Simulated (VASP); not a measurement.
**GaN: single point with r2SCAN**

The system is GaN.

```xyz
2
Lattice="0.0000 2.1352 2.1352 2.1352 0.0000 2.1352 2.1352 2.1352 0.0000" Properties=species:S:1:pos:R:3 pbc="T T T"
Ga    0.0000    0.0000    0.0000
N     2.1352    2.1352    2.1802
```

This cell differs from its parent crystal: one atom moved.

- Program: VASP 6.6.1
- Task: single point
- Functional: r2SCAN
- Potentials or basis: VASP PAW PBE potentials, release 64 (Ga_d, N_h)
- Cutoff: 1460 eV
- k mesh: 12 × 12 × 12
- Occupations: gaussian, width 0.02 eV
- Spin: no spin polarisation

| Item | Value |
| --- | --- |
| Pressure | -7.3 GPa |
| Largest force | 0.090 eV/Å |
| Band gap on the k mesh | 0.89 eV (least direct gap 2.91 eV) |

Forces on the atoms (eV/Å):
```
Ga   0.000  0.000  0.090
N    0.000  0.000 -0.090
```

Stress tensor (GPa, compression positive):
```
-7.64  0.00  0.00
 0.00 -7.64  0.00
 0.00  0.00 -6.74
```

Levels at points of the mesh, in eV from the valence-band top:
| k point | band 7 | band 8 | band 9 | band 10 | band 11 | band 12 |
| --- | --- | --- | --- | --- | --- | --- |
| (0.00, 0.00, 0.00) | -0.50 | -0.50 | -0.50 | 2.41 | 15.20 | 15.20 |
| (0.50, 0.00, 0.00) | -8.19 | -0.20 | -0.19 | 5.22 | 9.55 | 9.62 |
| (0.50, 0.50, 0.00) | -7.00 | -3.01 | -3.01 | 0.89 | 8.45 | 12.72 |
| (0.00, 0.50, 0.50) | -6.99 | -3.01 | -3.01 | 0.89 | 8.43 | 12.71 |

Run time: 13 min on 1 thread of Intel(R) Xeon(R) Platinum 8488C (Sapphire Rapids), with other jobs on the host, peak memory 0.44 GiB.

Caveat: the cell differs from its parent crystal (one atom moved); the cell stands under tension; the PAW data sets were made with another functional, which shifts forces and pressure a little. A k mesh can miss the band edges.
